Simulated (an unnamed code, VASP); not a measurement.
## Two plane-wave programs on KTaO3

File POSCAR:

```
KTaO3
1.0
    4.0427905192      0.4860833176      0.4860833176
    0.4860833176      4.0427905192      0.4860833176
    0.4860833176      0.4860833176      4.0427905192
K Ta O
1 1 3
Direct
    0.5000000000      0.5000000000      0.5000000000
    0.0000000000      0.0000000000      0.0000000000
    0.5000000000      0.0000000000      0.0000000000
    0.0000000000      0.5000000000      0.0000000000
    0.0000000000      0.0000000000      0.5000000000
```

INCAR.step1

```
SYSTEM = KTaO3
ALGO = Normal ; EDIFF = 1E-4
ENCUT = 520 ; GGA = PE
ISMEAR = 0 ; LASPH = .True.
LCHARG = .False. ; LREAL = .False.
LWAVE = .True. ; NBANDS = 27
NELM = 80 ; PREC = Accurate
SIGMA = 0.05
```

File INCAR.step2:

```
SYSTEM = KTaO3
ALGO = Normal ; EDIFF = 1E-7
ENCUT = 520 ; ISIF = 2
ISMEAR = 0 ; ISTART = 1
LASPH = .True. ; LCHARG = .False.
LMIXTAU = .True. ; LREAL = .False.
LWAVE = .False. ; METAGGA = R2SCAN
NBANDS = 27 ; NELM = 80
PREC = Accurate ; SIGMA = 0.05
```

Contents of KPOINTS:

```
k-points
0
Gamma
  6 6 6
  0 0 0
```

Input for the unnamed code:

```yaml
crystal:
  lattice:
    - [4.0427905192, 0.4860833176, 0.4860833176]
    - [0.4860833176, 4.0427905192, 0.4860833176]
    - [0.4860833176, 0.4860833176, 4.0427905192]
  atoms:
    - { symbol: K, position: [0.5, 0.5, 0.5] }
    - { symbol: Ta, position: [0.0, 0.0, 0.0] }
    - { symbol: O, position: [0.5, 0.0, 0.0] }
    - { symbol: O, position: [0.0, 0.5, 0.0] }
    - { symbol: O, position: [0.0, 0.0, 0.5] }
basis:
  ecutwfc: 500
kpoints:
  mp_grid: { grid: [6, 6, 6] }
hamiltonian:
  xc: r2scan
scf:
  occupations: { method: gaussian, width: 0.05 }
output:
  forces: true
  stress: true
  eigenvalues: true
```

Alike in both runs: task single point; functional r2SCAN; k mesh 6 × 6 × 6; occupations gaussian, width 0.05 eV; no spin polarisation.

```csv
,VASP,unnamed code
version,VASP 6.6.1,unnamed code
potentials or method,"VASP PAW PBE potentials, release 64 (K_sv, Ta_pv, O)","scalar-relativistic, plane waves, PAW"
plane-wave cutoff (eV),520,500
valence electrons in the cell,38,40
```

The unnamed code gave:

| Item | Value |
| --- | --- |
| gap on the k mesh at the Fermi level (eV) | 0.75 |
| least direct gap on the mesh (eV) | 0.87 |
| pressure (GPa) | -0.1 |
| traceless stress, the component that is largest in VASP (GPa) | -27.18 |

Task: Which values does VASP return?

Result: gap on the k mesh at the Fermi level (eV): 0.73; least direct gap on the mesh (eV): 0.85; pressure (GPa): 0.9; traceless stress, the component that is largest in VASP (GPa): -27.18.

VASP's potentials were made for PBE, not for r2SCAN. The functional is the same, so the differences come from potentials, cutoffs and numerics. VASP's potentials hold 38 valence electrons a cell and the unnamed code's 40, so a difference there can come from the potentials and not from the codes.

Spin-orbit coupling is off throughout.

Cost of the runs:

- unnamed code: 5.1 s of wall time on 1 thread of a virtual AMD Turin (Zen 5), started by `dft run input.yaml --threads 1 --pin off --max-ram 2560MiB --backend cpu --events-out ev --progress --plain --runs-dir out`.

Each time is that of a single run on a host shared with other jobs, which can slow it. A time includes anything else that the run computed. The unnamed code was a development build. These times show the scale of the cost.
